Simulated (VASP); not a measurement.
Wanted: the native input for a VASP 6.6.1 run.

- Task: single point
- Functional: PBE
- Dispersion: D3(BJ)
- Potentials or basis: VASP PAW PBE potentials, release 64 (Se, Bi_d)
- Cutoff: 400 eV
- k mesh: 12 × 12 × 1
- Occupations: gaussian, width 0.04 eV
- Spin: no spin polarisation
- Dipole correction: yes
- Further INCAR settings: ALGO = Normal; EDIFF = 1e-06; NBANDS = 32; NELMDL = -8

The structure of Bi2Se3 lies in POSCAR:

```
Bi2Se3
1.0
    4.1834434319      0.0000000000      0.0000000000
   -2.0917217159      3.6229682874      0.0000000000
    0.0000000000      0.0000000000     28.6800000000
Se Bi
3 2
Direct
    0.0000000000      0.0000000000      0.4936031204
    0.3333333333      0.6666666667      0.6142012925
    0.6666666667      0.3333333333      0.7349601062
    0.6666666667      0.3333333333      0.5475524531
    0.0000000000      0.0000000000      0.6809242586
```

The input as run:

INCAR

```
PREC     = Accurate       # precision mode
ENCUT    = 400            # plane-wave cutoff, eV
EDIFF    = 1E-6           # SCF threshold, eV
ISMEAR   = 0              # smearing method
SIGMA    = 0.04           # smearing width, eV
LREAL    = F              # projectors in reciprocal space
LASPH    = T              # aspherical terms in the spheres
NELM     = 120            # most SCF steps
ALGO     = Normal         # electronic algorithm
ISIF     = 2              # what is computed and relaxed
LWAVE    = F              # write WAVECAR
LCHARG   = T              # write CHGCAR
LDIPOL   = T            
IDIPOL   = 3            
DIPOL    = 0.5 0.5 0.614
GGA      = PE             # functional
IVDW     = 12             # dispersion correction
LELF     = T              # ELF
LVHAR    = T            
LVACPOTAV= T            
NBANDS   = 32             # bands
GGA_COMPAT= F            
NELMDL   = -8
```

KPOINTS

```
regular mesh
0
Gamma
  12 12 1
```

Potentials or basis: VASP PAW PBE potentials, release 64 (Se, Bi_d).

Command:

```bash
$ cat potpaw_PBE.64/Se/POTCAR potpaw_PBE.64/Bi_d/POTCAR > POTCAR
$ mpirun -np 1 vasp_std > vasp.out
```

It gave:

```json
{"Largest force": "0.027 eV/Å", "Band gap on the k mesh": "0.80 eV (least direct gap 1.23 eV)", "Dispersion energy per atom": "-0.313 eV"}
```

Caveat: spin-orbit coupling is left out, which moves the levels of the heavy elements.

Run time: 4.4 min on 1 thread of Intel(R) Xeon(R) Processor (Emerald Rapids), on a shared host, peak memory 0.48 GiB.
